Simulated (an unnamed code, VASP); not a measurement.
## C: VASP beside the unnamed code

```
CELL_PARAMETERS angstrom
0.00000 1.86289 1.70397
1.73045 0.00000 1.70397
1.73045 1.86289 0.00000
ATOMIC_POSITIONS crystal
C 0.50000 0.50000 0.50000
C 0.75000 0.75000 0.75000
```

Change from the starting cell: strain +e along x and -e along y -0.0375, strain +e along z and -e/2 along x and y -0.0350.

Alike in both runs: task single point; functional LDA; k mesh 12 × 12 × 12; occupations gaussian, width 0.05 eV; no spin polarisation.

```csv
,VASP,unnamed code
version,VASP 6.6.1,unnamed code
potentials or method,"VASP PAW LDA potentials, release 64 (C_h), cutoff 910 eV","scalar-relativistic, plane waves, PAW"
valence electrons in the cell,8,8
```

```tsv
	VASP	unnamed code	unnamed code less VASP
gap on the k mesh at the Fermi level (eV)	2.88	2.89	+0.005
least direct gap on the mesh (eV)	4.72	4.71	-0.003
```

LDA's correlation is that of Perdew and Zunger in VASP and of Perdew and Wang (1992) in the unnamed code.

Noted on VASP's run: the cutoff is short for stress, so the pressure is rough.

Cost of the runs:

- unnamed code: 1.9 s of wall time on 1 thread of an Arm Neoverse V2, started by `dft run input.yaml --threads 1 --pin off --max-ram 2048MiB --backend cpu --events-out ev --progress --plain --runs-dir out`.

Each time is that of a single run on a shared host, so it is rough. A run may also have computed things that aren't shown. The unnamed code was a development build.
